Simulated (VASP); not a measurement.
The system is CaSe.

```
Ca Se
1.0
     0.00000    2.97937    2.97937
     2.97937    0.00000    2.97937
     2.97937    2.97937    0.00000
Ca Se
1 1
Cartesian
  0.0000 0.0000 0.0000
  2.9794 2.9794 2.9794
```

- Program: VASP 6.6.1
- Task: relaxation of cell and atoms
- Functional: LDA
- Potentials or basis: VASP PAW LDA potentials, release 64 (Ca_sv, Se)
- Cutoff: 600 eV
- k mesh: 8 × 8 × 8
- Occupations: gaussian, width 0.02 eV
- Spin: no spin polarisation

At the start: pressure -3.9 GPa; volume 26.45 Å³/atom.

**Question.** Where does the relaxation end?

**Answer.** Over 3 steps the energy falls by 26.5 meV/atom and the volume is 24.40 Å³/atom (-7.7 %); space group Fm-3m (No. 225, to 0.1 Å) before and after.

The path:
```csv
step,energy change (eV),largest force (eV/Å),pressure (GPa),volume (Å³)
1,0.0000,0.0000,-3.89,52.89
2,-0.0513,0.0000,0.83,48.13
3,-0.0530,0.0000,0.01,48.81
```

Final structure:
```
CELL_PARAMETERS angstrom
0.00000 2.90054 2.90054
2.90054 0.00000 2.90054
2.90054 2.90054 0.00000
ATOMIC_POSITIONS crystal
Ca 0.00000 0.00000 0.00000
Se 0.50000 0.50000 0.50000
```

Timing: the LDA cell relaxation behind this (2 atoms in its input) took 89 s on one MPI rank of Intel Xeon Platinum 8375C (Ice Lake). The command was `mpirun -np 1 vasp_std > vasp.out`. The host was shared, so the time is rough.
